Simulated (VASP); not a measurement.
# Al (Cm) in VASP: single point with PBEsol

Aim: the single point of Al with PBEsol.

All numbers are computed with VASP 6.6.1; they aren't measurements. Logs are shortened: lines on timing, memory, paths and dates and some standing lists are left out, and cuts for length are marked.

### Step 1. The cell of the first run

Symmetry: Cm, No. 8, monoclinic system. Conventional cell: a = 19.281 Å, b = 2.836 Å, c = 10.309 Å, α = 90.00°, β = 104.05°, γ = 90.00°. Al (site symmetry m) has 12 Al at 2.84 to 3.27 Å within 3.7 Å. Within 3.7 Å of Al (site symmetry m) lie 12 Al at 2.84 to 2.85 Å. Within 3.7 Å of Al (site symmetry m) lie 12 Al at 2.84 to 2.85 Å. Within 3.7 Å of Al (site symmetry m) lie 12 Al at 2.84 to 3.27 Å. Al (site symmetry m) has 12 Al at 2.84 to 3.27 Å within 3.7 Å. Al (site symmetry m) has 12 Al at 2.84 to 3.27 Å within 3.7 Å. Within 3.7 Å of Al (site symmetry m) lie 12 Al at 2.84 to 2.85 Å. Within 3.7 Å of Al (site symmetry m) lie 12 Al at 2.84 to 2.85 Å.

### Step 2. Single point, PBEsol (the distance across one plane changed)

INCAR

```
PREC = Accurate
ENCUT = 520
EDIFF = 1E-6
ISMEAR = 0
SIGMA = 0.15
LREAL = Auto
LASPH = T
NELM = 80
ALGO = Fast
ISIF = 2
LWAVE = F
LCHARG = F
GGA = PS
ISYM = 0
NBANDS = 38
```

KPOINTS

```
Automatic mesh
0
Gamma
  5 17 5
```

POSCAR

```
Al
1.0
   -1.4181422459     -2.4562944223      9.3221494550
    1.4181422459     -2.4562944223      0.0000000000
    8.9275747751      5.1543376995      0.1273968771
Al
16
Direct
   -0.0006764039      0.5003382020      0.0494952349
   -0.0039221041      0.0019610520      0.2869963621
   -0.0071678042      0.5035839021      0.5244974893
   -0.0104135044      0.0052067522      0.7619986165
    0.2376931705      0.3811534147      0.9005409406
    0.2474302710      0.8762848645      0.1880375591
    0.2441845708      0.3779077146      0.4255386862
    0.2409388707      0.8795305647      0.6630398134
    0.4879636456      0.7560181772      0.8807491800
    0.4977007460      0.2511496270      0.1682457985
    0.4944550459      0.7527724771      0.4057469257
    0.4912093457      0.2543953271      0.6432480529
    0.7479712210      0.6260143895      0.1484540379
    0.7447255209      0.1276372396      0.3859551651
    0.7414798207      0.6292600896      0.6234562923
    0.7382341206      0.1308829397      0.8609574195
```

Potentials or basis: VASP PAW PBE potentials, release 64 (Al).

On the command line:

```
$ cat potpaw_PBE.64/Al/POTCAR > POTCAR
$ mpirun -np 1 vasp_std > vasp.out
```

OUTCAR:

```text
PREC = Accurate
   ENCUT = 520
   EDIFF = 1E-6
   ISMEAR = 0
   LREAL = Auto
   LASPH = T
   NELM = 80
   ISIF = 2
   GGA = PS
   ISYM = 0

 ion  position               nearest neighbor table
   1  0.999  0.500  0.049-   2 2.84   2 2.84   6 2.85   6 2.85  13 2.85   5 3.06  16 3.12  16 3.12
                             4 3.27   4 3.27
   2  0.996  0.002  0.287-   3 2.84   1 2.84   3 2.84   1 2.84  14 2.85   7 2.85   7 2.85  13 2.85
                            13 2.85   6 2.85
   3  0.993  0.504  0.524-   2 2.84   2 2.84   4 2.84   4 2.84   8 2.85   8 2.85  14 2.85  14 2.85
                             7 2.85  15 2.85
   4  0.990  0.005  0.762-   3 2.84   3 2.84  16 2.85   5 2.85   5 2.85  15 2.85  15 2.85   8 2.85
                             1 3.27   1 3.27
   5  0.238  0.381  0.901-   8 2.84   8 2.84   4 2.85   4 2.85   9 2.85   9 2.85   1 3.06  10 3.25
                             6 3.27   6 3.27
   6  0.247  0.876  0.188-   7 2.84   7 2.84   1 2.85  10 2.85  10 2.85   1 2.85  11 2.85   2 2.85
                             5 3.27   5 3.27
   7  0.244  0.378  0.426-   6 2.84   6 2.84   8 2.84   8 2.84   2 2.85   2 2.85   3 2.85  11 2.85
                            11 2.85  12 2.85
   8  0.241  0.880  0.663-   7 2.84   7 2.84   5 2.84   5 2.84  12 2.85   3 2.85   3 2.85  12 2.85
                             9 2.85   4 2.85
   9  0.488  0.756  0.881-  12 2.84  12 2.84  16 2.85  16 2.85   8 2.85   5 2.85   5 2.85  13 3.25
                            10 3.27  10 3.27
  10  0.498  0.251  0.168-  11 2.84  11 2.84  13 2.85   6 2.85   6 2.85  13 2.85  14 2.85   5 3.25
                             9 3.27   9 3.27
  11  0.494  0.753  0.406-  10 2.84  12 2.84  10 2.84  12 2.84  15 2.85  14 2.85  14 2.85   6 2.85
                             7 2.85   7 2.85
  12  0.491  0.254  0.643-   9 2.84   9 2.84  11 2.84  11 2.84   8 2.85   8 2.85  15 2.85  15 2.85
                            16 2.85   7 2.85
  13  0.748  0.626  0.148-  14 2.84  14 2.84   2 2.85  10 2.85  10 2.85   2 2.85   1 2.85   9 3.25
                            16 3.27  16 3.27
  14  0.745  0.128  0.386-  13 2.84  15 2.84  13 2.84  15 2.84   2 2.85   3 2.85  11 2.85  11 2.85
                             3 2.85  10 2.85
  15  0.741  0.629  0.623-  16 2.84  16 2.84  14 2.84  14 2.84  11 2.85   4 2.85  12 2.85  12 2.85
                             4 2.85   3 2.85
  16  0.738  0.131  0.861-  15 2.84  15 2.84   4 2.85   9 2.85   9 2.85  12 2.85   1 3.12   1 3.12
                            13 3.27  13 3.27

IMPORTANT INFORMATION: All symmetrisations will be switched off!
NOSYMM: (Re-)initialisation of all symmetry stuff for point group C_1.

----------------------------------------------------------------------------------------

                                     Primitive cell

  volume of cell :     273.4517

  direct lattice vectors                    reciprocal lattice vectors
    -1.418142246 -2.456294422  9.322149455    -0.001144349 -0.000660690  0.106923227
     1.418142246 -2.456294422  0.000000000     0.176859145 -0.305007644 -0.053461613
[... 152 lines left out ...]
   IALGO  =     68    algorithm
   IMIX   =      4    mixing-type and parameters
     AMIX     =   0.40;   BMIX     =  1.00
     AMIX_MAG =   1.60;   BMIX_MAG =  1.00
  volume/ion in A,a.u.               =      17.09       115.33
  Fermi-wavevector in a.u.,A,eV,Ry     =   0.916632  1.732183 11.431810  0.840214
  Thomas-Fermi vector in A             =   2.041510
   LORBIT       =      0    0 simple, 1 ext, 2 COOP (PROOUT), +10 PAW based schemes
   GGA     = PS    functional components
   LHFCALC =     F    Hartree Fock is set to
   AEXX    =    0.0000 exact exchange contribution
   IVDW    =     0    specifies the selected vdW correction
   LEPSILON=     F    determine dielectric tensor
   LRPA    =     F    only Hartree local field effects (RPA)
 non-spin polarized calculation
 RMM-DIIS sequential band-by-band and
 Gauss-broadening in eV      SIGMA  =   0.15
  energy-cutoff  :      520.00
  volume of cell :      273.45
 maximum number of plane-waves:      7395
   NGX = 37   NGY = 11   NGZ = 39

 number of electron      48.0000000 magnetization

 Free energy of the ion-electron system (eV)
  ---------------------------------------------------
  ext. energy  EPLUGINS =         0.00000000
  ---------------------------------------------------
  free energy    TOTEN  =       -64.60730905 eV

  energy without entropy =      -64.53173898  energy(sigma->0) =      -64.56952402

 E-fermi :   7.5612     XC(G=0): -10.1160

 val. band max:        7.5560694812   @ k =  -0.4000   0.1765   0.0000
 cond. band min:       7.5638276112   @ k =  -0.0000  -0.2353   0.4000
 fundamental gap:      0.0077581300
 Fermi energy:         7.5612491031

 k-point     1 :       0.0000    0.0000    0.0000
  band No.  band energies     occupation
      1      -3.4441      2.00000
      2      -2.1372      2.00000
      3      -1.8147      2.00000
      4      -1.7636      2.00000
      5      -1.5540      2.00000
      6      -0.9801      2.00000
[... 925 lines left out ...]
     35      10.2543      0.00000
     36      10.5202      0.00000

 [... further k-points ...]

 [bands above 36 left out]

------------------------ aborting loop because EDIFF is reached ----------------------------------------

  FORCE on cell =-STRESS in cart. coord.  units (eV):
  Direction    XX          YY          ZZ          XY          YZ          ZX
  --------------------------------------------------------------------------------------
  -------------------------------------------------------------------------------------
  Total       -4.7345780     -3.4960195     -3.2938178     -0.8900824     -0.4064952     -0.5138816
  in kB      -27.7403071    -20.4834843    -19.2987666     -5.2150705     -2.3816907     -3.0108771
  external PRESSURE =     -22.5075193 kB  Pullay stress =       0.0000000 kB

 VOLUME and BASIS-vectors are now :
 -----------------------------------------------------------------------------
  energy-cutoff  :      520.00
  volume of cell :      273.45
      direct lattice vectors                 reciprocal lattice vectors
    -1.418142246 -2.456294422  9.322149455    -0.001144349 -0.000660690  0.106923227
     1.418142246 -2.456294422  0.000000000     0.176859145 -0.305007644 -0.053461613
     8.927574775  5.154337700  0.127396877     0.083736708  0.048345411  0.025477078

 POSITION                                       TOTAL-FORCE (eV/Angst)
 -----------------------------------------------------------------------------------
     -0.26576     -3.42850      9.32215        -0.533552     -0.308002     -0.182562
      1.15238     -0.97220      9.32215         0.033355      0.020975     -0.042174
      3.98867     -0.97220      9.32215        -0.003371     -0.001541      0.000560
      5.40681      1.48409      9.32215         0.359910      0.206690      0.046747
      8.24309      3.12162      2.33054         0.512391      0.296382      0.030734
      2.57052     -1.79097      2.33054        -0.371171     -0.213274      0.001758
[... 8 lines left out ...]
      5.40681     -0.15344      6.99161         0.013366      0.007471     -0.006130
      6.82495      2.30286      6.99161         0.459957      0.263915      0.317863
 -----------------------------------------------------------------------------------
    total drift:                               -0.006041      0.006545     -0.002868

  FREE ENERGIE OF THE ION-ELECTRON SYSTEM (eV)
  ---------------------------------------------------
  free  energy   TOTEN  =       -64.6073090541 eV

  energy  without entropy=      -64.5317389849  energy(sigma->0) =      -64.56952402
```

It took 64 min on 1 thread of Oxide Virtual Turin-like, shared host; peak memory 1.2 GiB.

What came out:

* Free energy: -64.6073 eV
* Pressure: -2.3 GPa
* Largest force: 0.643 eV/Å
* Band gap on the k mesh: zero (bands 24 and 25 overlap by 2.40 eV)

Forces on the atoms (eV/Å):
```
Al  -0.534 -0.308 -0.183
Al   0.033  0.021 -0.042
Al  -0.003 -0.002  0.001
Al   0.360  0.207  0.047
Al   0.512  0.296  0.031
Al  -0.371 -0.213  0.002
Al   0.016  0.007  0.005
Al  -0.043 -0.025  0.007
Al   0.459  0.264  0.178
Al  -0.460 -0.267 -0.161
Al   0.044  0.025  0.015
Al  -0.077 -0.042 -0.016
Al  -0.430 -0.247 -0.216
Al   0.020  0.012  0.021
Al   0.013  0.007 -0.006
Al   0.460  0.264  0.318
```

Stress tensor (GPa, compression positive):
```
-2.77 -0.52 -0.30
-0.52 -2.05 -0.24
-0.30 -0.24 -1.93
```

Levels at points of the mesh, in eV from the Fermi level:
| k point | band 20 | band 21 | band 22 | band 23 | band 24 | band 25 | band 26 | band 27 | band 28 | band 29 |
| --- | --- | --- | --- | --- | --- | --- | --- | --- | --- | --- |
| (0.00, 0.00, 0.00) | -1.68 | -1.48 | -1.23 | -1.03 | 1.27 | 1.39 | 1.81 | 2.02 | 2.83 | 2.90 |

Caveat: the cell differs from its parent crystal (the distance across one plane changed); the PAW data sets were made with another functional, which shifts forces and pressure a little.
